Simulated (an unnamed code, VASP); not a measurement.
## Ti3SnO8 in VASP and in the unnamed code

File INCAR:

```
PREC     = Accurate       # precision mode
ENCUT    = 520            # plane-wave cutoff, eV
EDIFF    = 1E-6           # SCF threshold, eV
ISMEAR   = -1             # smearing method
SIGMA    = 0.02           # smearing width, eV
LREAL    = False          # projectors in reciprocal space
LASPH    = True           # aspherical terms in the spheres
NELM     = 80             # most SCF steps
ALGO     = Normal         # electronic algorithm
ISIF     = 2              # what is computed and relaxed
LWAVE    = False          # write WAVECAR
LCHARG   = False          # write CHGCAR
GGA      = PE             # functional
NBANDS   = 61             # bands
```

The input KPOINTS:

```
regular mesh
0
Gamma
  6 6 4
```

The input POSCAR:

```
Ti3SnO8
1.0
    3.2796426123     -3.2801821277      0.0000000000
    3.2796426123      3.2801821277      0.0000000000
    0.0000000000      0.0000000000      6.0391402093
Ti Sn O
3 1 8
Direct
    0.5000000000      0.5000000000      0.2549863838
    0.5000000000      0.5000000000      0.7450136162
    0.0000000000      0.0000000000      0.5000000000
    0.0000000000      0.0000000000      0.0000000000
    0.1997951546      0.1997951546      0.2616657692
    0.8002048454      0.8002048454      0.2616657692
    0.6879707841      0.3120292159      0.0000000000
    0.3120292159      0.6879707841      0.0000000000
    0.1997951546      0.1997951546      0.7383342308
    0.8002048454      0.8002048454      0.7383342308
    0.6946221317      0.3053778683      0.5000000000
    0.3053778683      0.6946221317      0.5000000000
```

Input for the unnamed code:

```yaml
crystal:
  lattice:
    - [3.2796426123, -3.2801821277, 0.0]
    - [3.2796426123, 3.2801821277, 0.0]
    - [0.0, 0.0, 6.0391402093]
  atoms:
    - { symbol: Ti, position: [0.5, 0.5, 0.2549863838] }
    - { symbol: Sn, position: [0.0, 0.0, 0.0] }
    - { symbol: O, position: [0.1997951546, 0.1997951546, 0.2616657692] }
    - { symbol: O, position: [0.8002048454, 0.8002048454, 0.2616657692] }
    - { symbol: O, position: [0.6879707841, 0.3120292159, 0.0] }
    - { symbol: O, position: [0.3120292159, 0.6879707841, 0.0] }
    - { symbol: Ti, position: [0.5, 0.5, 0.7450136162] }
    - { symbol: Ti, position: [0.0, 0.0, 0.5] }
    - { symbol: O, position: [0.1997951546, 0.1997951546, 0.7383342308] }
    - { symbol: O, position: [0.8002048454, 0.8002048454, 0.7383342308] }
    - { symbol: O, position: [0.6946221317, 0.3053778683, 0.5] }
    - { symbol: O, position: [0.3053778683, 0.6946221317, 0.5] }
kpoints:
  mp_grid: { grid: [6, 6, 4] }
  band_path:
    path:
      - [[0.0, 0.0, 0.0], [-0.5, 0.5, 1.879644678917e-34], [-0.4999177681311, 0.5000822318689, 1.880220857571e-34]]
      - [[0.4999177681311, 0.4999177681311, 3.502801896621e-34], [0.0, 0.0, 0.0], [-3.300753398391e-51, 3.32209211695e-51, 0.5], [0.4999177681311, 0.4999177681311, 0.5]]
      - [[-0.4999177681311, 0.5000822318689, 0.5], [-0.5, 0.5, 0.5], [-0.5, 0.5, 1.879644678917e-34]]
      - [[0.0, 0.0, 0.0], [1.619980809528e-17, 0.5, 2.691511377096e-34], [1.619980809528e-17, 0.5, 0.5], [-3.300753398391e-51, 3.32209211695e-51, 0.5], [-0.5, 0.5, 0.5]]
    npoints: 10
hamiltonian:
  xc: pbe
scf:
  occupations: { method: fermi_dirac, width: 0.02 }
  n_extra_bands: 7
output:
  forces: true
  stress: true
  eigenvalues: true
```

Alike in both runs: task single point; functional PBE; k mesh 6 × 6 × 4; occupations fermi-dirac, width 0.02 eV; no spin polarisation.

|  | VASP | unnamed code |
| --- | --- | --- |
| version | VASP 6.6.1 | unnamed code |
| potentials or method | VASP PAW PBE potentials, release 64 (Ti_sv, Sn_d, O) | plane waves, PAW |
| plane-wave cutoff (eV) | 520 | 420 |
| valence electrons in the cell | 98 | 98 |

VASP gave:

* gap on the k mesh at the Fermi level (eV): 1.74
* pressure (GPa): 6.7
* rms of the force components (eV/Å): 0.082

Which values does the unnamed code return?

gap on the k mesh at the Fermi level (eV): 1.76; pressure (GPa): 6.0; rms of the force components (eV/Å): 0.075.

Time and hardware:

- unnamed code: 6.7 s of wall time on 1 NVIDIA H100 GPU, with 2 threads of an AMD EPYC 7R13 (Zen 3).

Each time is that of a single run on a host shared with other jobs, which can slow it. A time includes anything else that the run computed. The unnamed code was a development build.
